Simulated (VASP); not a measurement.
# CuPd (Pm-3m) in VASP: notebook

Runs on CuPd. Level: LDA. Tasks: single point.

Program: VASP 6.6.1. These are calculated values, not measurements. Logs are shortened: lines on timing, memory, paths and dates and some standing lists are left out, and cuts for length are marked.

### 1 The cell of the first run

It takes space group Pm-3m (No. 221, cubic). The conventional cell has a = 2.988 Å, b = 2.988 Å, c = 2.988 Å, α = 90.00°, β = 90.00°, γ = 90.00°. Cu (site symmetry m-3m) has 8 Pd at 2.59 Å and 6 Cu at 2.99 Å within 3.4 Å. Pd (site symmetry m-3m) has 8 Cu at 2.59 Å and 6 Pd at 2.99 Å within 3.4 Å.

### 2 Single point, LDA

INCAR reads:

```
SYSTEM = CuPd
ALGO     = Normal         ! electronic algorithm
EDIFF    = 1E-6           ! SCF threshold, eV
ENCUT    = 600            ! plane-wave cutoff, eV
GGA_COMPAT= .False.      
ISIF     = 2              ! what is computed and relaxed
ISMEAR   = 1              ! smearing method
LASPH    = .True.         ! aspherical terms in the spheres
LCHARG   = .True.         ! write CHGCAR
LELF     = .True.         ! ELF
LREAL    = .False.        ! projectors in reciprocal space
LVHAR    = .True.       
LWAVE    = .False.        ! write WAVECAR
NBANDS   = 18             ! bands
NELM     = 120            ! most SCF steps
PREC     = Accurate       ! precision mode
SIGMA    = 0.15           ! smearing width, eV
```

KPOINTS reads:

```
k-points
0
Gamma
  5 5 5
  0 0 0
```

POSCAR reads:

```
CuPd
1.0
    2.9880000000      0.0000000000      0.0000000000
    0.0000000000      2.9880000000      0.0000000000
    0.0000000000      0.0000000000      2.9880000000
Cu Pd
1 1
Direct
    0.0000000000      0.0000000000      0.0000000000
    0.5000000000      0.5000000000      0.5000000000
```

Potentials or basis: VASP PAW LDA potentials, release 64 (Cu, Pd).

Command:

```sh
$ cat potpaw_LDA.64/Cu/POTCAR potpaw_LDA.64/Pd/POTCAR > POTCAR
$ mpirun -np 1 vasp_std > vasp.out
```

OUTCAR:

```text
SYSTEM = CuPd
   EDIFF = 1E-6
   ENCUT = 600
   ISIF = 2
   ISMEAR = 1
   LASPH = .True.
   LREAL = .False.
   NELM = 120
   PREC = Accurate

 ion  position               nearest neighbor table
   1  0.000  0.000  0.000-   2 2.59   2 2.59   2 2.59   2 2.59   2 2.59   2 2.59   2 2.59   2 2.59

   2  0.500  0.500  0.500-   1 2.59   1 2.59   1 2.59   1 2.59   1 2.59   1 2.59   1 2.59   1 2.59

  LATTYP: Found a simple cubic cell.
 ALAT       =     2.9880000000

  Lattice vectors:

 A1 = (   2.9880000000,   0.0000000000,   0.0000000000)
 A2 = (   0.0000000000,   2.9880000000,   0.0000000000)
 A3 = (   0.0000000000,   0.0000000000,   2.9880000000)

Analysis of symmetry for initial positions (statically):
=====================================================================
 Subroutine PRICEL returns:
 Original cell was already a primitive cell.

 Routine SETGRP: Setting up the symmetry group for a
 simple cubic supercell.

 Subroutine GETGRP returns: Found 48 space group operations
 (whereof 48 operations were pure point group operations)
 out of a pool of 48 trial point group operations.

The static configuration has the point symmetry O_h .

Analysis of symmetry for dynamics (positions and initial velocities):
=====================================================================
 Subroutine PRICEL returns:
 Original cell was already a primitive cell.

 Routine SETGRP: Setting up the symmetry group for a
 simple cubic supercell.

 Subroutine GETGRP returns: Found 48 space group operations
 (whereof 48 operations were pure point group operations)
 out of a pool of 48 trial point group operations.

The dynamic configuration has the point symmetry O_h .

 Subroutine INISYM returns: Found 48 space group operations
 (whereof 48 operations are pure point group operations),
 and found     1 'primitive' translations

----------------------------------------------------------------------------------------

                                     Primitive cell

  volume of cell :      26.6773

  direct lattice vectors                    reciprocal lattice vectors
     2.988000000  0.000000000  0.000000000     0.334672021  0.000000000  0.000000000
     0.000000000  2.988000000  0.000000000     0.000000000  0.334672021  0.000000000
     0.000000000  0.000000000  2.988000000     0.000000000  0.000000000  0.334672021

  length of vectors
     2.988000000  2.988000000  2.988000000     0.334672021  0.334672021  0.334672021

  position of ions in fractional coordinates (direct lattice)
[... 56 lines left out ...]
   ISTART =      0    job   : 0-new  1-cont  2-samecut
   ICHARG =      2    charge: 1-file 2-atom 10-const
   ISPIN  =      1    spin polarized calculation?
   LNONCOLLINEAR =      F non collinear calculations
   LSORBIT =      F    spin-orbit coupling
   LASPH  =      T    aspherical Exc in radial PAW
   ENCUT  =  600.0 eV  44.10 Ry    6.64 a.u.   5.97  5.97  5.97*2*pi/ulx,y,z
   NELM   =    120;   NELMIN=  2; NELMDL= -5     # of ELM steps
   EDIFF  = 0.1E-05   stopping-criterion for ELM
   LREAL  =      F    real-space projection
[... 7 lines left out ...]
   TEBEG  =    0.0;   TEEND  =   0.0 temperature during run
   PSTRESS=    0.0 pullay stress
   NELECT =      21.0000    total number of electrons
   NUPDOWN=      -1.0000    fix difference up-down
   EMIN   =  10.00;   EMAX   =-10.00  energy-range for DOS
   EFERMI =   0.00;   METHOD = LEGACY
   ISMEAR =     1;   SIGMA  =   0.15  broadening in eV -4-tet -1-fermi 0-gaus
   EFERMI_NEDOS =   21; number of points for ismear=-14 and -15
   IALGO  =     38    algorithm
   IMIX   =      4    mixing-type and parameters
     AMIX     =   0.40;   BMIX     =  1.00
     AMIX_MAG =   1.60;   BMIX_MAG =  1.00
  volume/ion in A,a.u.               =      13.34        90.01
  Fermi-wavevector in a.u.,A,eV,Ry     =   1.511590  2.856491 31.088010  2.284904
  Thomas-Fermi vector in A             =   2.621627
   LORBIT       =      0    0 simple, 1 ext, 2 COOP (PROOUT), +10 PAW based schemes
   GGA     = CA    functional components
   LHFCALC =     F    Hartree Fock is set to
   AEXX    =    0.0000 exact exchange contribution
   IVDW    =     0    specifies the selected vdW correction
   LEPSILON=     F    determine dielectric tensor
   LRPA    =     F    only Hartree local field effects (RPA)
 non-spin polarized calculation
 Methfessel and Paxton  Order N= 1 SIGMA  =   0.15
  energy-cutoff  :      600.00
  volume of cell :       26.68
 maximum number of plane-waves:       904
 NGX is ok and might be reduce to    24

 number of electron      21.0000025 magnetization

 Free energy of the ion-electron system (eV)
  ---------------------------------------------------
  ext. energy  EPLUGINS =         0.00000000
  ---------------------------------------------------
  free energy    TOTEN  =       -11.36305302 eV

  energy without entropy =      -11.36227260  energy(sigma->0) =      -11.36279288

 E-fermi :   8.0659     XC(G=0): -13.2991

 val. band max:        8.0598900572   @ k =   0.4000   0.4000   0.0000
 cond. band min:       8.3410538257   @ k =   0.4000   0.2000   0.2000
 fundamental gap:      0.2811637684
 Fermi energy:         8.0659229591

 k-point     1 :       0.0000    0.0000    0.0000
  band No.  band energies     occupation
      1       0.3421      2.00000
      2       3.5889      2.00000
      3       3.5889      2.00000
      4       5.6122      2.00000
      5       5.6122      2.00000
      6       5.6122      2.00000
[... 187 lines left out ...]
      5       5.3990      2.00000
      6       5.3990      2.00000
[... 10 lines left out ...]
     17      19.1368      0.00000
     18      22.6326      0.00000

------------------------ aborting loop because EDIFF is reached ----------------------------------------

  FORCE on cell =-STRESS in cart. coord.  units (eV):
  Direction    XX          YY          ZZ          XY          YZ          ZX
  --------------------------------------------------------------------------------------
  -------------------------------------------------------------------------------------
  Total       -1.7691508     -1.7691508     -1.7691508     -0.0000000     -0.0000000     -0.0000000
  in kB     -106.2511542   -106.2511542   -106.2511542     -0.0000000     -0.0000000     -0.0000000
  external PRESSURE =    -106.2511542 kB  Pullay stress =       0.0000000 kB

 VOLUME and BASIS-vectors are now :
 -----------------------------------------------------------------------------
  energy-cutoff  :      600.00
  volume of cell :       26.68
      direct lattice vectors                 reciprocal lattice vectors
     2.988000000  0.000000000  0.000000000     0.334672021  0.000000000  0.000000000
     0.000000000  2.988000000  0.000000000     0.000000000  0.334672021  0.000000000
     0.000000000  0.000000000  2.988000000     0.000000000  0.000000000  0.334672021

 POSITION                                       TOTAL-FORCE (eV/Angst)
 -----------------------------------------------------------------------------------
      0.00000      0.00000      0.00000         0.000000      0.000000      0.000000
      1.49400      1.49400      1.49400         0.000000      0.000000      0.000000
 -----------------------------------------------------------------------------------
    total drift:                                0.000000      0.000000     -0.000000

  FREE ENERGIE OF THE ION-ELECTRON SYSTEM (eV)
  ---------------------------------------------------
  free  energy   TOTEN  =       -11.3630530154 eV

  energy  without entropy=      -11.3622725964  energy(sigma->0) =      -11.36279288
```

OSZICAR:

```text
N       E                     dE             d eps       ncg     rms          rms(c)
DAV:   1     0.126071970457E+03    0.12607E+03   -0.11254E+04   392   0.186E+03
DAV:   2    -0.702097508299E+01   -0.13309E+03   -0.12340E+03   366   0.301E+02
DAV:   3    -0.127510957831E+02   -0.57301E+01   -0.55443E+01   420   0.734E+01
DAV:   4    -0.128512050682E+02   -0.10011E+00   -0.99952E-01   480   0.752E+00
DAV:   5    -0.128529274843E+02   -0.17224E-02   -0.17223E-02   480   0.103E+00    0.128E+01
DAV:   6    -0.137525943267E+02   -0.89967E+00   -0.22981E+01   384   0.167E+02    0.102E+01
DAV:   7    -0.114015586403E+02    0.23510E+01   -0.52238E+00   462   0.878E+01    0.226E+00
DAV:   8    -0.113730339211E+02    0.28525E-01   -0.31230E-01   510   0.934E+00    0.162E+00
DAV:   9    -0.113644722945E+02    0.85616E-02   -0.75435E-03   440   0.842E-01    0.328E-01
DAV:  10    -0.113631472120E+02    0.13251E-02   -0.70365E-03   400   0.381E+00    0.910E-02
DAV:  11    -0.113631295676E+02    0.17644E-04   -0.42906E-04   556   0.329E-01    0.715E-02
DAV:  12    -0.113630631014E+02    0.66466E-04   -0.92656E-05   446   0.404E-01    0.292E-02
DAV:  13    -0.113630532205E+02    0.98809E-05   -0.50994E-05   502   0.311E-01    0.724E-03
DAV:  14    -0.113630530154E+02    0.20509E-06   -0.50520E-06   402   0.576E-02
   1 F= -.11363053E+02 E0= -.11362793E+02  d E =-.780419E-03
```

Run time: 5.5 s. Hardware: 1 thread of Intel Xeon 8481C, shared host; peak memory 0.13 GiB.

What came out:

| Quantity | Value |
| --- | --- |
| Free energy | -11.3631 eV |
| Pressure | -10.6 GPa |
| Band gap on the k mesh | zero (an odd number of electrons rules out a gap without spin polarisation) |

Levels at points of the mesh, in eV from the Fermi level:
| k point | band 9 | band 10 | band 11 | band 12 | band 13 | band 14 |
| --- | --- | --- | --- | --- | --- | --- |
| (0.00, 0.00, 0.00) | -0.12 | -0.12 | -0.12 | 8.94 | 8.94 | 8.94 |

Caveat: the k points lie up to 0.42 Å⁻¹ apart, too coarse for converged energies and pressures of a metal.

### 3 Single point, LDA, non-collinear spin, zero start, spin-orbit coupling

INCAR reads:

```
SYSTEM = CuPd
PREC = Accurate
ENCUT = 600
EDIFF = 1E-6
ISMEAR = 1
SIGMA = 0.15
LREAL = .False.
LASPH = .True.
NELM = 200
ALGO = Normal
ISIF = 2
LWAVE = .False.
LCHARG = .False.
LNONCOLLINEAR = .True.
MAGMOM = 0 0 0 0 0 0
LORBIT = 11
LSORBIT = .True.
GGA_COMPAT = .False.
LORBMOM = .True.
LMAXMIX = 4
GGA = CA
NBANDS = 33
```

KPOINTS reads:

```
Automatic mesh
0
Gamma
  5 5 5
  0 0 0
```

POSCAR is that of step 2.

Potentials or basis: VASP PAW LDA potentials, release 64 (Cu, Pd).

Command:

```sh
$ cat potpaw_LDA.64/Cu/POTCAR potpaw_LDA.64/Pd/POTCAR > POTCAR
$ mpirun -np 1 vasp_ncl > vasp.out
```

Run time: 14 s. Hardware: 1 thread of Intel Xeon 8481C, shared host; peak memory 0.18 GiB.

Results (log left out):

```
Free energy                                           : -11.4112 eV
Pressure                                              : -10.6 GPa
Net moment                                            : 0.00 μB per cell
Valence electrons inside the program's atomic spheres : Cu 9.98; Pd 9.49
```

Moments on the atoms (μB; x, y, z):
```
Cu  0.00 0.00 0.00
Pd  0.00 0.00 0.00
```

Caveat: the k points lie up to 0.42 Å⁻¹ apart.

The gap in the log of VASP goes by the Fermi energy; the results here count the filled bands.